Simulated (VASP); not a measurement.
A run of VASP 6.6.1:

INCAR

```
PREC     = Accurate       # precision mode
ENCUT    = 520            # plane-wave cutoff, eV
EDIFF    = 1E-6           # SCF threshold, eV
ISMEAR   = -1             # smearing method
SIGMA    = 0.02           # smearing width, eV
LREAL    = False          # projectors in reciprocal space
LASPH    = True           # aspherical terms in the spheres
NELM     = 100            # most SCF steps
ALGO     = Normal         # electronic algorithm
ISIF     = 2              # what is computed and relaxed
LWAVE    = False          # write WAVECAR
LCHARG   = True           # write CHGCAR
GGA      = PE             # functional
LELF     = True           # ELF
LVHAR    = True         
NBANDS   = 26             # bands
```

File KPOINTS:

```
Automatic mesh
0
Gamma
  6 6 6
```

The input POSCAR:

```
Ga2AsP
1.0
    3.7559907722      0.0000000000      0.0000000000
    0.0000000000      3.7559907722      0.0000000000
    0.0000000000      0.0000000000      5.5531814462
P Ga As
1 2 1
Direct
    0.0000000000      0.0000000000      0.0000000000
    0.0000000000      0.5000000000      0.7587640145
    0.5000000000      0.0000000000      0.2412359855
    0.5000000000      0.5000000000      0.5000000000
```

Potentials or basis: VASP PAW PBE potentials, release 64 (P, Ga_d, As).

The run is started by

```console
$ cat potpaw_PBE.64/P/POTCAR potpaw_PBE.64/Ga_d/POTCAR potpaw_PBE.64/As/POTCAR > POTCAR
$ mpirun -np 1 vasp_std > vasp.out
```

Hardware: 1 thread of Intel(R) Xeon(R) Platinum 8488C (Sapphire Rapids) (shared host).

How long does it take, and how much memory?

Run time: 75 s on 1 thread of Intel(R) Xeon(R) Platinum 8488C (Sapphire Rapids), on a shared host, peak memory 0.22 GiB. Counts: scf iterations 14, k points 40.
